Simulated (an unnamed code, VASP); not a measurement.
## Na2S: VASP beside the unnamed code

The input INCAR:

```
PREC = Accurate
ENCUT = 500
EDIFF = 1E-6
ISMEAR = 0
SIGMA = 0.05
LREAL = F
LASPH = T
NELM = 120
ALGO = Normal
ISIF = 2
LWAVE = F
LCHARG = F
GGA = PE
NBANDS = 17
GGA_COMPAT = F
```

KPOINTS

```
regular mesh
0
Gamma
  6 6 6
```

File POSCAR:

```
Na2S
1.0
    0.0000000000      3.1324800000      3.5240400000
    3.1324800000      0.0000000000      3.5240400000
    3.1324800000      3.1324800000      0.0000000000
Na S
2 1
Direct
    0.2500000000      0.2500000000      0.2500000000
    0.7500000000      0.7500000000      0.7500000000
    0.0000000000      0.0000000000      0.0000000000
```

Input for the unnamed code:

```yaml
crystal:
  lattice:
    - [0.0, 3.13248, 3.52404]
    - [3.13248, 0.0, 3.52404]
    - [3.13248, 3.13248, 0.0]
  atoms:
    - { symbol: Na, position: [0.25, 0.25, 0.25] }
    - { symbol: Na, position: [0.75, 0.75, 0.75] }
    - { symbol: S, position: [0.0, 0.0, 0.0] }
basis:
  ecutwfc: 420
kpoints:
  mp_grid: { grid: [6, 6, 6] }
hamiltonian:
  xc: pbe
scf:
  occupations: { method: gaussian, width: 0.05 }
output:
  forces: true
  stress: true
  eigenvalues: true
```

Change from the starting cell: strain -0.040 along x and y, +0.080 along z, atoms carried along.

Alike in both runs: task single point; functional PBE; k mesh 6 × 6 × 6; occupations gaussian, width 0.05 eV; no spin polarisation.

|  | VASP | unnamed code |
| --- | --- | --- |
| version | VASP 6.6.1 | unnamed code |
| potentials or method | VASP PAW PBE potentials, release 64 (Na_pv, S) | scalar-relativistic, plane waves, PAW |
| plane-wave cutoff (eV) | 500 | 420 |
| valence electrons in the cell | 20 | 24 |

|  | VASP | unnamed code | unnamed code less VASP |
| --- | --- | --- | --- |
| gap on the k mesh at the Fermi level (eV) | 2.36 | 2.36 | +0.002 |
| least direct gap on the mesh (eV) | 2.38 | 2.38 | +0.001 |
| pressure (GPa) | 0.6 | 0.6 | 0.00 |
| traceless stress, the component that is largest in VASP (GPa) | -3.33 | -3.33 | -0.002 |

VASP's potentials hold 20 valence electrons a cell and the unnamed code's 24, so a difference there can come from the potentials and not from the codes.

Run times:

|  | VASP | unnamed code |
| --- | --- | --- |
| wall time | not given | 1.6 s |
| run on | 1 core | 1 thread |
| processor | Intel Xeon 8259CL | Arm Neoverse V2 |
| launch command | `mpirun -np 1 vasp_std > vasp.out` | `dft run input.yaml --threads 1 --pin off --max-ram 2560MiB --backend cpu --events-out ev --progress --plain --runs-dir out` |

Each run was timed once on a shared host, so it is rough. A run may also have computed things that aren't shown. The unnamed code was a development build.
